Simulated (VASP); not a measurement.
**Na4Au: single point with PBE**

Crystal: Na4Au.

```
CELL_PARAMETERS angstrom
-3.48074 3.48074 3.48074
3.48074 -3.48074 3.48074
3.48074 3.48074 -3.48074
ATOMIC_POSITIONS crystal
Na 0.50000 0.50000 0.50000
Na 0.00000 0.00000 0.50000
Na 0.00000 0.50000 0.00000
Na 0.50000 0.00000 0.00000
Au 0.00000 0.00000 0.00000
```

```json
{
  "Program": "VASP 6.6.1",
  "Task": "single point",
  "Functional": "PBE",
  "Potentials or basis": "VASP PAW PBE potentials, release 64 (Na_pv, Au)",
  "Cutoff": "500 eV",
  "k mesh": "8 × 8 × 8",
  "Occupations": "gaussian, width 0.1 eV",
  "Spin": "no spin polarisation"
}
```

```yaml
Pressure: -0.1 GPa
Band_gap_on_the_k_mesh: zero (an odd number of electrons rules out a gap without spin polarisation)
```

Levels at points of the mesh, in eV from the Fermi level:
```tsv
k point	band 15	band 16	band 17	band 18	band 19	band 20	band 21	band 22	band 23	band 24
(0.00, 0.00, 0.00)	-3.97	-3.97	-3.84	-3.84	0.47	1.66	1.66	1.66	3.02	3.02
(0.50, 0.00, 0.00)	-3.89	-3.85	-3.83	-3.71	-1.61	0.83	0.85	1.06	2.20	3.52
(0.50, 0.50, 0.50)	-3.89	-3.88	-3.88	-3.39	-0.31	-0.31	-0.31	0.53	0.53	4.99
```

Run time: 2.8 min on 1 thread of Intel Xeon 8481C (shared host), peak memory 0.37 GiB.

Caveat: spin-orbit coupling is left out, which moves the levels of the heavy elements.
